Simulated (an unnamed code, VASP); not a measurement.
## AlCo: VASP beside the unnamed code

INCAR

```
ALGO = Fast ; EDIFF = 1E-6
ENCUT = 520 ; GGA = PS
ISIF = 2 ; ISMEAR = 0
LASPH = T ; LCHARG = T
LELF = T ; LREAL = F
LVHAR = T ; LWAVE = F
NBANDS = 20 ; NELM = 80
PREC = Accurate ; SIGMA = 0.15
```

KPOINTS

```
k-points
0
Gamma
  22 16 16
```

POSCAR

```
AlCo
1.0
   -2.8225855360      0.0000000000      0.0000000000
    0.0000000000      2.8225855360      2.8225855360
    0.0000000000      2.8225855360     -2.8225855360
Al Co
2 2
Direct
    0.0000000000     -0.0331487173      0.0331487173
    0.0000000000      0.5331487173      0.4668512827
    0.5000000000      0.4601429262     -0.0398570738
    0.5000000000      0.0398570738      0.5398570738
```

Input for the unnamed code:

```yaml
crystal:
  lattice:
    - [-2.822585536, 0.0, 0.0]
    - [0.0, 2.822585536, 2.822585536]
    - [0.0, 2.822585536, -2.822585536]
  atoms:
    - { symbol: Al, position: [0.0, -0.0331487173, 0.0331487173] }
    - { symbol: Al, position: [0.0, 0.5331487173, 0.4668512827] }
    - { symbol: Co, position: [0.5, 0.4601429262, -0.0398570738] }
    - { symbol: Co, position: [0.5, 0.0398570738, 0.5398570738] }
basis:
  ecutwfc: 420
kpoints:
  mp_grid: { grid: [22, 16, 16] }
hamiltonian:
  xc: pbesol
scf:
  occupations: { method: gaussian, width: 0.15 }
output:
  forces: true
  stress: true
  eigenvalues: true
```

Change from the starting cell: mode 4 (192.1 1/cm) frozen in, largest displacement +0.225 Å.

Alike in both runs: task single point; functional PBEsol; k mesh 22 × 16 × 16; occupations gaussian, width 0.15 eV; no spin polarisation.

|  | VASP | unnamed code |
| --- | --- | --- |
| version | VASP 6.6.1 | unnamed code |
| potentials or method | VASP PAW PBE potentials, release 64 (Al, Co) | scalar-relativistic, plane waves, PAW |
| plane-wave cutoff (eV) | 520 | 420 |
| valence electrons in the cell | 24 | 40 |

The unnamed code gave:

```
gap on the k mesh at the Fermi level (eV)                     : none
pressure (GPa)                                                : 4.7
traceless stress, the component that is largest in VASP (GPa) : -7.98
rms of the force components (eV/Å)                            : 0.887
```

Question: What did VASP give for the same quantities?

Answer: gap on the k mesh at the Fermi level (eV): none; pressure (GPa): 4.7; traceless stress, the component that is largest in VASP (GPa): -7.90; rms of the force components (eV/Å): 0.881.

VASP's potentials were made for PBE, not for PBEsol. Atom by atom the forces differ by 0.011 eV/Å (rms over components). A gap of «none» marks a metal or a gap that the smearing closes. VASP's potentials hold 24 valence electrons a cell and the unnamed code's 40, so a difference there can come from the potentials and not from the codes.

How long it took:

|  | VASP | unnamed code |
| --- | --- | --- |
| wall time | not given | 38 s |
| run on | 1 core | 2 threads |
| processor | virtual AMD Turin | Intel Xeon Platinum 8259CL (Skylake/Cascade Lake) |
| launch command | `mpirun -np 1 vasp_std > vasp.out` | `dft run input.yaml --threads 2 --pin off --max-ram 5120MiB --backend cpu --events-out ev --progress --plain --runs-dir out` |

Each run was timed once on a shared host, so it is rough. A time includes anything else that the run computed. The unnamed code was a development build.
